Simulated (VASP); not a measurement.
# Hf30SiO64 (a cell with a defect) in VASP: single point with PBE

Aim: the single point of Hf30SiO64 (a cell with a defect) with PBE.

Everything below comes from runs of VASP 6.6.1. Logs are shortened: lines on timing, memory, paths and dates and some standing lists are left out, and cuts for length are marked.

### Step 1. The cell of the first run

The cell holds a defect, 95 atoms: a = 10.323 Å, b = 10.425 Å, c = 10.705 Å, α = 90.00°, β = 99.66°, γ = 90.00°.

### Step 2. Single point, PBE

Input file INCAR:

```
SYSTEM = Hf30SiO64
ALGO = Normal ; EDIFF = 1E-6
ENCUT = 520 ; GGA = PE
GGA_COMPAT = .FALSE. ; ISIF = 2
ISMEAR = -1 ; LASPH = .TRUE.
LCHARG = .FALSE. ; LREAL = Auto
LWAVE = .FALSE. ; NBANDS = 397
NELECT = 692.0 ; NELM = 120
PREC = Accurate ; SIGMA = 0.01
```

Input file KPOINTS:

```
k-points
0
G
  1 1 1
  0 0 0
```

Input file POSCAR:

```
Hf30SiO64
1.0
   10.3232443400      0.0000000000     -0.0100672100
    0.0000000000     10.4249879500      0.0000000000
   -1.7858212400      0.0000000000     10.5551946600
Hf Si O
30 1 64
Direct
    0.1389410438      0.2370106337      0.3560027901
    0.3614654164      0.2826409022      0.1606553932
    0.1367300601      0.0260629558      0.1069562928
    0.1370235374      0.2302368129      0.8580536633
    0.3615536085      0.4784622317      0.8952302767
    0.3556034971      0.2654420334      0.6478995561
    0.1313004463      0.0211271227      0.6058913204
    0.1390555537      0.7220879330      0.3450252713
    0.3605142734      0.9782232890      0.3979910848
    0.3593610791      0.7691394022      0.1465797471
    0.1390681348      0.5204351339      0.1033537574
    0.1369950687      0.7282161894      0.8504281017
    0.3625855985      0.9790981101      0.8996722023
    0.3626678448      0.7729620445      0.6462706064
    0.1415615443      0.5135361332      0.5998727010
    0.6302598258      0.2364672278      0.3581238508
    0.8566464547      0.4817375352      0.4012510594
    0.8601505896      0.2748580635      0.1494616033
    0.6343114390      0.0277252119      0.1066724758
    0.6395628890      0.2333840587      0.8541341874
    0.8587133574      0.4796026647      0.8930915205
    0.8567104710      0.2784905857      0.6469144250
    0.6387753233      0.0225961892      0.6056662990
    0.6421351812      0.7308373915      0.3539645293
    0.8617456047      0.9795276550      0.3966452073
    0.8587932599      0.7722932668      0.1439923849
    0.6363182529      0.5232359046      0.1042482858
    0.6400083287      0.7221441441      0.8457690631
    0.8609887000      0.9760058284      0.8954679718
    0.8582226944      0.7620001134      0.6430585249
    0.4539555048      0.5415332878      0.5147315839
    0.2060510414      0.3533289456      0.5057579259
    0.2741798562      0.1229987992      0.2665555982
    0.2722132894      0.1321159321      0.0161417609
    0.2030117500      0.3692725611      0.2271833764
    0.0262519227      0.1605347659      0.1761553760
    0.4627790670      0.4215946360      0.0787841362
    0.4639379736      0.3371616367      0.3308075003
    0.0331443203      0.0847694985      0.4254344724
    0.2246933249      0.3757112256      0.9883038988
    0.2730074996      0.1208175018      0.7661691408
    0.2757498248      0.1176319825      0.5167873457
    0.2252821777      0.3787938191      0.7445173885
    0.0319014417      0.1643601900      0.6765556097
    0.4581657855      0.4065567289      0.5813876152
    0.4633799521      0.3308193752      0.8305425173
    0.0304456921      0.0881560731      0.9266752361
    0.2249054392      0.8570067460      0.4884698328
    0.2649439575      0.6309733912      0.2427304592
    0.2783653290      0.6309936310      0.0030956665
    0.2231076456      0.8838807339      0.2391016133
    0.0246942788      0.6618768322      0.1709219641
    0.4634392262      0.9208687862      0.0798312648
    0.4646474965      0.8344881588      0.3286183548
    0.0452260306      0.5811962593      0.4235504360
    0.2236821665      0.8720077226      0.9890775293
    0.2761922456      0.6201202372      0.7544333138
    0.3027128840      0.6118531772      0.5047487655
    0.2244794372      0.8801776121      0.7392571272
    0.0375438917      0.6661419690      0.6709746424
    0.4644886681      0.9168235058      0.5785411166
    0.4664267285      0.8337977983      0.8249896754
    0.0353280138      0.5864160255      0.9227702537
    0.7362928080      0.3644448337      0.4858361764
    0.7726176718      0.1230335235      0.2645852771
    0.7732769848      0.1313904636      0.0134023811
    0.7208630380      0.3820612570      0.2396288426
    0.5315155360      0.1684242714      0.1760729137
    0.9618498651      0.4156172670      0.0739604687
    0.9631959185      0.3370819244      0.3268971162
    0.5299475484      0.0870437457      0.4271138751
    0.7196492913      0.3742065716      0.9936030740
    0.7749821046      0.1169207107      0.7634866212
    0.7746954341      0.1265203381      0.5166660774
    0.7343401436      0.3680254614      0.7543575474
    0.5324977015      0.1636541940      0.6770027457
    0.9664866979      0.4207501266      0.5809463513
    0.9738870220      0.3418031769      0.8258467613
    0.5322121611      0.0856359743      0.9267552335
    0.7179860085      0.8763287827      0.4875885554
    0.7733428984      0.6209735715      0.2547240948
    0.7721764738      0.6290862907      0.0092643164
    0.7239020775      0.8809990039      0.2383760561
    0.5357790733      0.6732957423      0.1688502067
    0.9656638576      0.9137935742      0.0751390729
    0.9659908088      0.8346977514      0.3237911704
    0.5389480052      0.5846769348      0.4126952504
    0.7226493327      0.8696333313      0.9857384347
    0.7892377004      0.6321748314      0.7706390724
    0.7965050938      0.6454867893      0.4924388182
    0.7219922437      0.8765187110      0.7366528707
    0.5212917138      0.6548880471      0.6527930725
    0.9633013183      0.9128395204      0.5751952429
    0.9700832809      0.8403227939      0.8249928412
    0.5340102348      0.5837702671      0.9190399898
```

Potentials or basis: VASP PAW PBE potentials, release 64 (Hf_pv, Si, O).

Run with:

```sh
$ cat potpaw_PBE.64/Hf_pv/POTCAR potpaw_PBE.64/Si/POTCAR potpaw_PBE.64/O/POTCAR > POTCAR
$ mpirun -np 1 vasp_gam > vasp.out
```

OUTCAR:

```text
SYSTEM = Hf30SiO64
   EDIFF = 1E-6
   ENCUT = 520
   GGA = PE
   ISIF = 2
   ISMEAR = -1
   LASPH = .TRUE.
   LREAL = Auto
   NELECT = 692.0
   NELM = 120
   PREC = Accurate

 ion  position               nearest neighbor table
   1  0.139  0.237  0.356-  32 2.04  70 2.07  39 2.13  35 2.13  33 2.17  36 2.22  42 2.39  18 3.35
                             2 3.39   3 3.45   7 3.51   9 3.52   6 3.54
   2  0.361  0.283  0.161-  38 2.03  37 2.07  35 2.10  68 2.10  33 2.28  34 2.29  40 2.34  16 3.23
                            11 3.36   1 3.39   5 3.50   3 3.52   4 3.69
   3  0.137  0.026  0.107-  36 2.02  85 2.10  51 2.14  34 2.14  47 2.15  33 2.27  56 2.31  29 3.37
                             4 3.41   1 3.45  10 3.51  13 3.51   2 3.52   9 3.59
   4  0.137  0.230  0.858-  78 2.03  47 2.05  40 2.15  41 2.17  44 2.17  34 2.25  43 2.25  22 3.40
                             3 3.41   5 3.45   7 3.46   6 3.46  13 3.48   2 3.69
   5  0.362  0.478  0.895-  46 2.05  95 2.07  40 2.15  37 2.15  57 2.19  43 2.21  50 2.22  27 3.34
                             6 3.45   4 3.45  12 3.47  11 3.49   2 3.50  15 3.59
   6  0.356  0.265  0.648-  45 2.01  76 2.09  42 2.15  43 2.18  32 2.18  46 2.19  41 2.23  20 3.38
                            15 3.38   7 3.42  31 3.44   5 3.45   4 3.46   1 3.54
   7  0.131  0.021  0.606-  44 2.03  93 2.05  39 2.13  42 2.15  59 2.16  41 2.31  48 2.42  25 3.30
                             6 3.42   4 3.46  14 3.50   1 3.51   9 3.54  13 3.64
   8  0.139  0.722  0.345-  55 2.02  49 2.07  86 2.12  52 2.13  48 2.16  51 2.28  58 2.48  11 3.33
                            26 3.34  10 3.40  15 3.49   9 3.50  14 3.68
   9  0.361  0.978  0.398-  54 2.05  71 2.06  61 2.15  33 2.15  42 2.21  48 2.22  51 2.25  23 3.36
                            14 3.41  10 3.46   8 3.50   1 3.52   7 3.54   3 3.59
  10  0.359  0.769  0.147-  84 2.06  49 2.10  53 2.10  50 2.17  54 2.18  51 2.20  56 2.27  24 3.38
                             8 3.40  11 3.43  13 3.44   9 3.46   3 3.51  12 3.61
  11  0.139  0.520  0.103-  52 2.09  35 2.09  69 2.11  49 2.14  63 2.16  40 2.22  50 2.25   8 3.33
                             2 3.36  21 3.38  10 3.43  12 3.46   5 3.49
  12  0.137  0.728  0.850-  63 2.04  94 2.06  60 2.12  56 2.19  57 2.21  50 2.24  59 2.26  30 3.35
                            11 3.46   5 3.47  13 3.48  14 3.48  15 3.50  10 3.61
  13  0.363  0.979  0.900-  79 2.05  62 2.09  53 2.12  41 2.15  56 2.16  59 2.29  34 2.32  19 3.31
                            10 3.44  14 3.46   4 3.48  12 3.48   3 3.51   7 3.64
  14  0.363  0.773  0.646-  61 2.03  92 2.04  62 2.13  59 2.18  48 2.20  57 2.24  58 2.28  31 3.02
                            28 3.31   9 3.41  13 3.46  12 3.48   7 3.50  15 3.52   8 3.68
  15  0.142  0.514  0.600-  77 2.03  55 2.10  32 2.11  60 2.13  43 2.16  57 2.27  58 2.33  17 3.34
                             6 3.38   8 3.49  12 3.50  31 3.51  14 3.52   5 3.59
  16  0.630  0.236  0.358-  38 1.99  71 2.07  64 2.08  68 2.16  65 2.25  67 2.28  74 2.36   2 3.23
                            17 3.44  23 3.45  19 3.47  18 3.54  25 3.57  22 3.58
  17  0.857  0.482  0.401-  64 2.06  70 2.10  90 2.11  77 2.16  55 2.18  81 2.20  67 2.29  15 3.34
                            22 3.38  24 3.40  16 3.44  18 3.46  27 3.61
  18  0.860  0.275  0.149-  69 2.05  36 2.07  70 2.12  67 2.17  66 2.17  72 2.27  65 2.28   1 3.35
                            27 3.45  19 3.45  17 3.46  21 3.47  16 3.54  20 3.60
  19  0.634  0.028  0.107-  68 2.02  53 2.07  79 2.12  66 2.17  83 2.18  65 2.25  88 2.37  13 3.31
                            18 3.45  20 3.46  16 3.47  26 3.51  29 3.56  25 3.60
  20  0.640  0.233  0.854-  46 2.06  75 2.10  79 2.12  76 2.15  72 2.16  73 2.20  66 2.27   6 3.38
                            21 3.40  22 3.44  23 3.45  19 3.46  29 3.50  18 3.60
  21  0.859  0.480  0.893-  78 2.07  89 2.11  63 2.11  75 2.14  69 2.15  72 2.22  82 2.27  22 3.36
                            28 3.37  11 3.38  20 3.40  18 3.47  27 3.51
  22  0.857  0.278  0.647-  77 2.06  75 2.07  44 2.14  64 2.15  74 2.19  78 2.19  73 2.34  21 3.36
                            17 3.38   4 3.40  20 3.44  23 3.47  16 3.58
  23  0.639  0.023  0.606-  76 2.06  61 2.09  74 2.12  91 2.15  71 2.16  80 2.22  73 2.24   9 3.36
[... 67 lines left out ...]
  82  0.772  0.629  0.009-  26 2.16  27 2.17  28 2.25  21 2.27
  83  0.724  0.881  0.238-  26 2.17  19 2.18  24 2.25  25 2.27
  84  0.536  0.673  0.169-  10 2.06  27 2.06  24 2.18
  85  0.966  0.914  0.075-  26 2.05   3 2.10  29 2.14
  86  0.966  0.835  0.324-  25 2.08   8 2.12  26 2.15
[... 306 lines left out ...]
   EDIFF  = 0.1E-05   stopping-criterion for ELM
   LREAL  =      T    real-space projection
   EDIFFG = 0.1E-04   stopping-criterion for IOM
   NSW    =      0    number of steps for IOM
   IBRION =     -1    ionic relax: 0-MD 1-quasi-New 2-CG
   NFREE  =      0    steps in history (QN), initial steepest desc. (CG)
   ISIF   =      2    stress and relaxation
   ISYM   =      2    0-nonsym 1-usesym 2-fastsym
   POTIM  = 0.5000    time-step for ionic-motion
   TEBEG  =    0.0;   TEEND  =   0.0 temperature during run
   PSTRESS=    0.0 pullay stress
   NELECT =     692.0000    total number of electrons
   NUPDOWN=      -1.0000    fix difference up-down
   EMIN   =  10.00;   EMAX   =-10.00  energy-range for DOS
   EFERMI =   0.00;   METHOD = LEGACY
   ISMEAR =    -1;   SIGMA  =   0.01  broadening in eV -4-tet -1-fermi 0-gaus
   EFERMI_NEDOS =   21; number of points for ismear=-14 and -15
   IALGO  =     38    algorithm
   IMIX   =      4    mixing-type and parameters
     AMIX     =   0.40;   BMIX     =  1.00
     AMIX_MAG =   1.60;   BMIX_MAG =  1.00
  volume/ion in A,a.u.               =      11.96        80.68
  Fermi-wavevector in a.u.,A,eV,Ry     =   1.387868  2.622690 26.207227  1.926177
  Thomas-Fermi vector in A             =   2.512048
   LORBIT       =      0    0 simple, 1 ext, 2 COOP (PROOUT), +10 PAW based schemes
   GGA     = PE    functional components
   LHFCALC =     F    Hartree Fock is set to
   AEXX    =    0.0000 exact exchange contribution
   IVDW    =     0    specifies the selected vdW correction
   LEPSILON=     F    determine dielectric tensor
   LRPA    =     F    only Hartree local field effects (RPA)
 non-spin polarized calculation
  energy-cutoff  :      520.00
  volume of cell :     1135.76
 maximum number of plane-waves:     15281
 NGX is ok and might be reduce to    80
   NGX = 39   NGY = 39   NGZ = 39

 number of electron     692.0000015 magnetization

 Free energy of the ion-electron system (eV)
  ---------------------------------------------------
  ext. energy  EPLUGINS =         0.00000000
  ---------------------------------------------------
  free energy    TOTEN  =      -930.90594586 eV

  energy without entropy =     -930.90594586  energy(sigma->0) =     -930.90594586

 E-fermi :   3.1637     XC(G=0): -11.1748

 val. band max:        2.8917531554   @ k =   0.0000   0.0000   0.0000
 cond. band min:       6.7494227152   @ k =   0.0000   0.0000   0.0000
 fundamental gap:      3.8576695598
 Fermi energy:         3.1636947361

 k-point     1 :       0.0000    0.0000    0.0000
  band No.  band energies     occupation
      1     -27.0493      2.00000
      2     -27.0333      2.00000
      3     -27.0228      2.00000
      4     -26.9883      2.00000
      5     -26.9806      2.00000
      6     -26.9786      2.00000
[... 350 lines left out ...]
    357       7.4769      0.00000
    358       7.5408      0.00000
 [bands above 358 left out]

------------------------ aborting loop because EDIFF is reached ----------------------------------------

  FORCE on cell =-STRESS in cart. coord.  units (eV):
  Direction    XX          YY          ZZ          XY          YZ          ZX
  --------------------------------------------------------------------------------------
  -------------------------------------------------------------------------------------
  Total       14.2078108     11.3430010     13.1616964      1.7495530     -4.6830612     -4.8085235
  in kB       20.0424770     16.0011869     18.5667588      2.4680351     -6.6062356     -6.7832211
  external PRESSURE =      18.2034742 kB  Pullay stress =       0.0000000 kB

 VOLUME and BASIS-vectors are now :
 -----------------------------------------------------------------------------
  energy-cutoff  :      520.00
  volume of cell :     1135.76
      direct lattice vectors                 reciprocal lattice vectors
    10.323244340  0.000000000 -0.010067210     0.096884757  0.000000000  0.016391821
     0.000000000 10.424987950  0.000000000     0.000000000  0.095923372  0.000000000
    -1.785821240  0.000000000 10.555194660     0.000092406  0.000000000  0.094755715

 POSITION                                       TOTAL-FORCE (eV/Angst)
 -----------------------------------------------------------------------------------
      0.79856      2.47083      3.75628         0.003297      0.087508     -0.083025
      3.44459      2.94653      1.69211         0.236685      0.073534      0.341588
      1.22049      0.27171      1.12757        -0.034428      0.057154     -0.056679
     -0.11780      2.40022      9.05554        -0.004449      0.008868     -0.011902
      2.13368      4.98796      9.44569         0.013896     -0.053999      0.072094
      2.51395      2.76723      6.83513         0.097557      0.072333     -0.026212
[... 87 lines left out ...]
      8.54112      8.76036      8.69819        -0.043201     -0.024295     -0.038191
      3.87148      6.08580      9.69527         0.035324      0.028409     -0.078233
 -----------------------------------------------------------------------------------
    total drift:                                0.002202      0.024587     -0.017952

  FREE ENERGIE OF THE ION-ELECTRON SYSTEM (eV)
  ---------------------------------------------------
  free  energy   TOTEN  =      -930.9059458607 eV

  energy  without entropy=     -930.9059458607  energy(sigma->0) =     -930.90594586
```

It took 18 min on 1 thread of AMD EPYC 7R13 (Zen 3), shared host; peak memory 1 GiB.

What came out:

- Free energy: -930.9059 eV
- Largest force: 3.019 eV/Å

Forces on the atoms (eV/Å):
```
Hf   0.003  0.088 -0.083
Hf   0.237  0.074  0.342
Hf  -0.034  0.057 -0.057
Hf  -0.004  0.009 -0.012
Hf   0.014 -0.054  0.072
Hf   0.098  0.072 -0.026
Hf  -0.117  0.138 -0.075
Hf  -0.160  0.052 -0.226
Hf   0.078  0.017  0.031
Hf   0.021 -0.031  0.064
Hf  -0.035 -0.063 -0.001
Hf  -0.100 -0.055 -0.013
Hf   0.065  0.018  0.092
Hf  -0.195  0.322  0.093
Hf  -0.197 -0.131 -0.003
Hf  -0.316  0.151 -0.159
Hf   0.012 -0.073  0.070
Hf   0.031 -0.027  0.090
Hf  -0.034  0.009 -0.063
Hf  -0.047 -0.012 -0.083
Hf   0.065 -0.091  0.030
Hf   0.006  0.010  0.013
Hf  -0.021  0.029 -0.098
Hf  -0.021 -0.055 -0.069
Hf  -0.005  0.084  0.038
Hf   0.055  0.006  0.052
Hf  -0.049 -0.014 -0.051
Hf   0.100 -0.044  0.086
Hf   0.083 -0.002  0.035
Hf   0.071  0.010 -0.010
Si   0.122  2.054  2.209
O   -0.074 -0.032  0.111
O   -0.069 -0.051 -0.008
O   -0.047 -0.101 -0.065
O   -0.017 -0.036 -0.044
O    0.034  0.015  0.017
O    0.053  0.035 -0.136
O    0.356 -0.771 -0.563
O    0.007  0.003  0.057
O    0.015  0.046 -0.022
O   -0.025  0.024 -0.017
O   -0.004 -0.023  0.002
O    0.062 -0.005  0.014
O    0.022  0.013  0.042
O   -0.020 -0.273  0.050
O   -0.002  0.004 -0.055
O    0.002 -0.007  0.023
O    0.051 -0.089  0.037
O   -0.169  0.168 -0.127
O   -0.034 -0.021 -0.020
O    0.022  0.010 -0.009
O   -0.044 -0.003  0.040
O    0.018 -0.078 -0.139
O   -0.025 -0.006 -0.069
O    0.122  0.054  0.117
O    0.043 -0.038 -0.023
O   -0.082  0.026 -0.009
O    0.122  0.114  0.213
O    0.029  0.032  0.003
O   -0.036 -0.008  0.074
O   -0.017 -0.080 -0.026
O    0.069 -0.111 -0.219
O   -0.020  0.019  0.040
O    0.191 -0.108 -0.074
O    0.028 -0.029 -0.053
O   -0.046 -0.031 -0.021
O    0.100  0.032 -0.064
O    0.132 -0.194 -0.181
O   -0.045 -0.004 -0.040
O    0.007  0.010 -0.030
O    0.049 -0.177  0.034
O    0.036 -0.021 -0.026
O   -0.061 -0.047  0.010
O   -0.034 -0.090  0.089
O    0.065 -0.108  0.069
O    0.032 -0.011 -0.003
O   -0.018  0.017 -0.002
O   -0.013 -0.037 -0.017
O    0.032 -0.094 -0.046
O    0.072 -0.052 -0.039
O   -0.045  0.015  0.023
O   -0.090  0.022 -0.022
O    0.052 -0.016 -0.035
O    0.008 -0.025  0.005
O   -0.051  0.013 -0.057
O   -0.026  0.037 -0.069
O    0.121  0.143 -0.220
O    0.073 -0.126 -0.114
O   -0.153  0.037  0.019
O   -0.087 -0.032  0.031
O   -0.033 -0.093 -0.061
O   -0.364 -0.430 -0.517
O    0.007  0.020 -0.052
O   -0.043 -0.024 -0.038
O    0.035  0.028 -0.078
```

Caveat: the k points lie up to 0.62 Å⁻¹ apart; the cell carries a net charge on a neutralising background, which shifts energy and pressure; the cell is charged against a uniform background, so pressure and absolute levels hang on convention; spin-orbit coupling is left out, which moves the levels of the heavy elements.
